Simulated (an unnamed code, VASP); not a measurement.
MgSe in VASP and in the unnamed code

```
Mg Se
1.0
     0.00000    2.94350    2.94350
     2.94350    0.00000    2.94350
     2.94350    2.94350    0.00000
Mg Se
1 1
Direct
  0.00000 0.00000 0.00000
  0.25000 0.25000 0.25000
```

Alike in both runs: task single point; functional r2SCAN; k mesh 6 × 6 × 6; no spin polarisation.

|  | VASP | unnamed code |
| --- | --- | --- |
| version | VASP 6.6.1 | unnamed code |
| potentials or method | VASP PAW PBE potentials, release 64 (Mg, Se) | plane waves, PAW |
| plane-wave cutoff (eV) | 660 | 500 |
| occupations | gaussian, width 0.01 eV | fixed |
| valence electrons in the cell | 8 | 26 |

The unnamed code gave:

- gap on the k mesh at the Fermi level (eV): 3.48
- pressure (GPa): 1.6

Task: Which values does VASP return?

Result: gap on the k mesh at the Fermi level (eV): 3.46; pressure (GPa): 1.4.

VASP's potentials were made for PBE, not for r2SCAN. VASP's potentials hold 8 valence electrons a cell and the unnamed code's 26, so a difference there can come from the potentials and not from the codes.

How long it took:

- unnamed code: 2.1 s of wall time on 2 threads of an Arm Neoverse V1, started by `dft run input.yaml --threads 2 --pin off --max-ram 2764MiB --backend cpu --events-out ev --progress --plain --runs-dir out`.

Each time is that of a single run on a host shared with other jobs, which can slow it. A time includes anything else that the run computed. The unnamed code was a development build. These times show the scale of the cost.
